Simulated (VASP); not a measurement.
# SmInO (P6_3mc) in VASP: relaxation of cell and atoms with PBE

Aim: the relaxation of cell and atoms of SmInO with PBE.

Everything below comes from runs of VASP 6.6.1. Logs are shortened: lines on timing, memory, paths and dates and some standing lists are left out, and cuts for length are marked.

### 1 The cell of the first run

The structure is hexagonal, space group P6_3mc (No. 186). Conventional cell: a = 3.797 Å, b = 3.797 Å, c = 11.308 Å, α = 90.00°, β = 90.00°, γ = 120.00°. Within 3.0 Å of Sm (site symmetry 3m) lie 3 O at 2.24 Å. In (site symmetry 3m) has 1 O at 2.56 Å and 3 Sm at 3.43 Å within 3.5 Å. O (site symmetry 3m) has 3 Sm at 2.24 Å and 1 In at 2.56 Å within 3.0 Å.

The cell was generated, and may not be a known phase.

### 2 Relaxation of cell and atoms, PBE

INCAR

```
SYSTEM = SmInO
  ALGO = Normal
  EDIFF = 1E-7
  EDIFFG = -0.01
  ENCUT = 600
  GGA = PE
  GGA_COMPAT = .False.
  IBRION = 2
  ISIF = 3
  ISMEAR = 0
  LASPH = .True.
  LCHARG = .False.
  LMAXMIX = 6
  LREAL = .False.
  LWAVE = .False.
  NELM = 200
  NELMIN = 4
  NSW = 100
  PREC = Accurate
  SIGMA = 0.1
```

KPOINTS

```
k-points
0
Gamma
  12 12 4
  0 0 0
```

POSCAR

```
SmInO
1.0
    3.7970939104      0.0000000000      0.0000000000
   -1.8985469552      3.2883797870      0.0000000000
    0.0000000000      0.0000000000     11.3082599836
Sm In O
2 2 2
Direct
    0.0000000000      0.0000000000      0.1056466755
    0.0000000000      0.0000000000      0.6056466755
    0.6666666667      0.3333333333      0.3388232237
    0.3333333333      0.6666666667      0.8388232237
    0.6666666667      0.3333333333      0.5649729908
    0.3333333333      0.6666666667      0.0649729908
```

Potentials or basis: VASP PAW PBE potentials, release 64 (Sm_3, In_d, O), 4f in core.

The run is started by

```
cat potpaw_PBE.64/Sm_3/POTCAR potpaw_PBE.64/In_d/POTCAR potpaw_PBE.64/O/POTCAR > POTCAR
mpirun -np 1 vasp_std > vasp.out
```

OUTCAR:

```text
SYSTEM = SmInO
   EDIFF = 1E-7
   EDIFFG = -0.01
   ENCUT = 600
   GGA = PE
   IBRION = 2
   ISIF = 3
   ISMEAR = 0
   LASPH = .True.
   LREAL = .False.
   NELM = 200
   NELMIN = 4
   NSW = 100
   PREC = Accurate

 ion  position               nearest neighbor table
   1  0.000  0.000  0.106-   6 2.24   6 2.24   6 2.24   3 3.43   3 3.43   3 3.43   4 3.73   4 3.73
                             4 3.73
   2  0.000  0.000  0.606-   5 2.24   5 2.24   5 2.24   4 3.43   4 3.43   4 3.43   3 3.73   3 3.73
                             3 3.73
   3  0.667  0.333  0.339-   5 2.56   1 3.43   1 3.43   1 3.43   2 3.73   2 3.73   2 3.73
   4  0.333  0.667  0.839-   6 2.56   2 3.43   2 3.43   2 3.43   1 3.73   1 3.73   1 3.73
   5  0.667  0.333  0.565-   2 2.24   2 2.24   2 2.24   3 2.56
   6  0.333  0.667  0.065-   1 2.24   1 2.24   1 2.24   4 2.56

  LATTYP: Found a hexagonal cell.
 ALAT       =     3.7970939104
 C/A-ratio  =     2.9781354505

  Lattice vectors:

 A1 = (   3.7970939104,   0.0000000000,   0.0000000000)
 A2 = (  -1.8985469552,   3.2883797870,   0.0000000000)
 A3 = (   0.0000000000,   0.0000000000,  11.3082599836)

Analysis of symmetry for initial positions (statically):
=====================================================================
 Subroutine PRICEL returns:
 Original cell was already a primitive cell.

 Routine SETGRP: Setting up the symmetry group for a
 hexagonal supercell.

 Subroutine GETGRP returns: Found 12 space group operations
 (whereof  6 operations were pure point group operations)
 out of a pool of 24 trial point group operations.

The static configuration has the point symmetry C_3v.
 The point group associated with its full space group is C_6v.

Analysis of symmetry for dynamics (positions and initial velocities):
=====================================================================
 Subroutine PRICEL returns:
 Original cell was already a primitive cell.

 Routine SETGRP: Setting up the symmetry group for a
 hexagonal supercell.

 Subroutine GETGRP returns: Found 12 space group operations
 (whereof  6 operations were pure point group operations)
 out of a pool of 24 trial point group operations.

The dynamic configuration has the point symmetry C_3v.
 The point group associated with its full space group is C_6v.

 Subroutine INISYM returns: Found 12 space group operations
 (whereof  6 operations are pure point group operations),
 and found     1 'primitive' translations

[... 120 lines left out ...]
   IMIX   =      4    mixing-type and parameters
     AMIX     =   0.40;   BMIX     =  1.00
     AMIX_MAG =   1.60;   BMIX_MAG =  1.00
  volume/ion in A,a.u.               =      23.53       158.81
  Fermi-wavevector in a.u.,A,eV,Ry     =   1.230785  2.325847 20.610539  1.514832
  Thomas-Fermi vector in A             =   2.365620
   LORBIT       =      0    0 simple, 1 ext, 2 COOP (PROOUT), +10 PAW based schemes
   GGA     = PE    functional components
   LHFCALC =     F    Hartree Fock is set to
   AEXX    =    0.0000 exact exchange contribution
   IVDW    =     0    specifies the selected vdW correction
   LEPSILON=     F    determine dielectric tensor
   LRPA    =     F    only Hartree local field effects (RPA)
 conjugate gradient relaxation of ions
 non-spin polarized calculation
 Gauss-broadening in eV      SIGMA  =   0.10
  energy-cutoff  :      600.00
  volume of cell :      141.20
 maximum number of plane-waves:      4741
   NGX = 15   NGY = 15   NGZ = 45

--------------------------------------- Ionic step        1  -------------------------------------------

 number of electron      60.0000009 magnetization

 Free energy of the ion-electron system (eV)
  ---------------------------------------------------
  ext. energy  EPLUGINS =         0.00000000
  ---------------------------------------------------
  free energy    TOTEN  =       -34.55222640 eV

  energy without entropy =      -34.54732109  energy(sigma->0) =      -34.54977374

------------------------ aborting loop because EDIFF is reached ----------------------------------------

  FORCE on cell =-STRESS in cart. coord.  units (eV):
  Direction    XX          YY          ZZ          XY          YZ          ZX
  --------------------------------------------------------------------------------------
  -------------------------------------------------------------------------------------
  Total        1.1535155      1.1535155     -0.6586167      0.0000000      0.0000000      0.0000000
  in kB       13.0889534     13.0889534     -7.4733311      0.0000000      0.0000000      0.0000000
  external PRESSURE =       6.2348586 kB  Pullay stress =       0.0000000 kB
[... 101 lines left out ...]
  FREE ENERGIE OF THE ION-ELECTRON SYSTEM (eV)
  ---------------------------------------------------
  free  energy   TOTEN  =       -34.5640102553 eV

  energy  without entropy=      -34.5583178076  energy(sigma->0) =      -34.56116403

[... ionic steps 4 to 11 ...]

--------------------------------------- Ionic step       12  -------------------------------------------

 number of electron      60.0000001 magnetization

------------------------ aborting loop because EDIFF is reached ----------------------------------------
[... 75 lines left out ...]
--------------------------------------- Ionic step       14  -------------------------------------------

 number of electron      60.0000000 magnetization

 Free energy of the ion-electron system (eV)
  ---------------------------------------------------
  ext. energy  EPLUGINS =         0.00000000
  ---------------------------------------------------
  free energy    TOTEN  =       -34.58284323 eV

  energy without entropy =      -34.57524773  energy(sigma->0) =      -34.57904548

 E-fermi :   5.1733     XC(G=0):  -9.8301

 val. band max:        5.1710735918   @ k =   0.1667   0.0000   0.5000
 cond. band min:       5.2099169763   @ k =   0.1667   0.0833   0.5000
 fundamental gap:      0.0388433845
 Fermi energy:         5.1732822047

 k-point     1 :       0.0000    0.0000    0.0000
  band No.  band energies     occupation
      1     -36.7264      2.00000
      2     -36.7262      2.00000
      3     -16.4618      2.00000
      4     -16.4437      2.00000
      5     -16.0072      2.00000
      6     -16.0072      2.00000
[... 925 lines left out ...]
     35       7.2016      0.00000
     36       7.2636      0.00000

 [... further k-points ...]
[... 5 lines left out ...]
  --------------------------------------------------------------------------------------
  -------------------------------------------------------------------------------------
  Total        0.0164972      0.0164972     -0.0033044      0.0000000      0.0000000      0.0000000
  in kB        0.1898826      0.1898826     -0.0380341      0.0000000      0.0000000      0.0000000
  external PRESSURE =       0.1139104 kB  Pullay stress =       0.0000000 kB
[... 21 lines left out ...]
  FREE ENERGIE OF THE ION-ELECTRON SYSTEM (eV)
  ---------------------------------------------------
  free  energy   TOTEN  =       -34.5828432255 eV

  energy  without entropy=      -34.5752477342  energy(sigma->0) =      -34.57904548

 reached required accuracy - stopping structural energy minimisation
```

CONTCAR:

```text
SmInO
   1.00000000000000
     3.8296358432293327    0.0000000000000000    0.0000000000000000
    -1.9148179216146664    3.3165619275194165    0.0000000000000000
     0.0000000000000000    0.0000000000000000   10.9594762424016743
  Sm              In              O
     2     2     2
Direct
     0.0000000000000000    0.0000000000000000    0.1083272945098565
     0.0000000000000000    0.0000000000000000    0.6083272945098565
     0.6666666667000030    0.3333333332999970    0.3405670635327946
     0.3333333332999970    0.6666666667000030    0.8405670635327949
     0.6666666667000030    0.3333333332999970    0.5605485319573442
     0.3333333332999970    0.6666666667000030    0.0605485319573442

  0.00000000E+00  0.00000000E+00  0.00000000E+00
  0.00000000E+00  0.00000000E+00  0.00000000E+00
  0.00000000E+00  0.00000000E+00  0.00000000E+00
  0.00000000E+00  0.00000000E+00  0.00000000E+00
  0.00000000E+00  0.00000000E+00  0.00000000E+00
  0.00000000E+00  0.00000000E+00  0.00000000E+00
```

Run time: 25 min. Hardware: 1 thread of AMD EPYC 9R45 (Zen 5), shared host; peak memory 0.48 GiB.

Results:

```yaml
Free_energy: -34.5828 eV
Relaxed_volume: 23.20 Å³/atom
Relaxed_cell: a = 3.830 Å, b = 3.830 Å, c = 10.959 Å, α = 90.00°, β = 90.00°, γ = 120.00°
Space_group_after_relaxing_to_0.1_Å: P6_3mc (No. 186)
Energy_gained_by_relaxing: 5.1 meV/atom
Ionic_steps: 14
Pressure_after_relaxing: 0.0 GPa
Largest_force_after_relaxing: 0.006 eV/Å
Band_gap_on_the_k_mesh: zero (bands 30 and 31 overlap by 2.12 eV)
```

Forces on the atoms (eV/Å):
```
Sm   0.000  0.000  0.003
Sm   0.000  0.000  0.003
In   0.000  0.000 -0.006
In   0.000  0.000 -0.006
O    0.000  0.000  0.003
O    0.000  0.000  0.003
```

Step by step:
```tsv
step	energy change (eV)	largest force (eV/Å)	pressure (GPa)	volume (Å³)
1	0.0000	0.1078	0.62	141.20
2	-0.0117	0.0546	-0.77	143.07
3	-0.0118	0.0536	-0.64	142.88
4	-0.0209	0.0646	-0.42	141.72
5	-0.0269	0.0780	0.00	139.90
6	-0.0270	0.0784	0.05	139.74
7	-0.0281	0.0558	-0.03	139.73
8	-0.0289	0.0399	-0.13	139.71
9	-0.0295	0.0501	0.16	139.12
10	-0.0295	0.0498	0.15	139.13
11	-0.0301	0.0347	0.09	139.18
12	-0.0306	0.0135	-0.04	139.28
13	-0.0306	0.0154	-0.02	139.27
14	-0.0306	0.0063	0.01	139.20
```

Final structure:
```xyz
6
Lattice="3.8296 0.0000 0.0000 -1.9148 3.3166 0.0000 0.0000 0.0000 10.9595" Properties=species:S:1:pos:R:3 pbc="T T T"
Sm    0.0000    0.0000    1.1872
Sm    0.0000    0.0000    6.6669
In    1.9148    1.1055    3.7324
In    0.0000    2.2110    9.2122
O     1.9148    1.1055    6.1433
O     0.0000    2.2110    0.6636
```

Caveat: spin-orbit coupling is left out, which moves the levels of the heavy elements; the 4f electrons are frozen in the core, so they carry no moment and show no levels; the run has no spin polarisation. With open d or f shells a metallic result of PBE can be an artefact of self-interaction; +U or a hybrid may open a gap.

The gap in the log of VASP goes by the Fermi energy; the results here count the filled bands.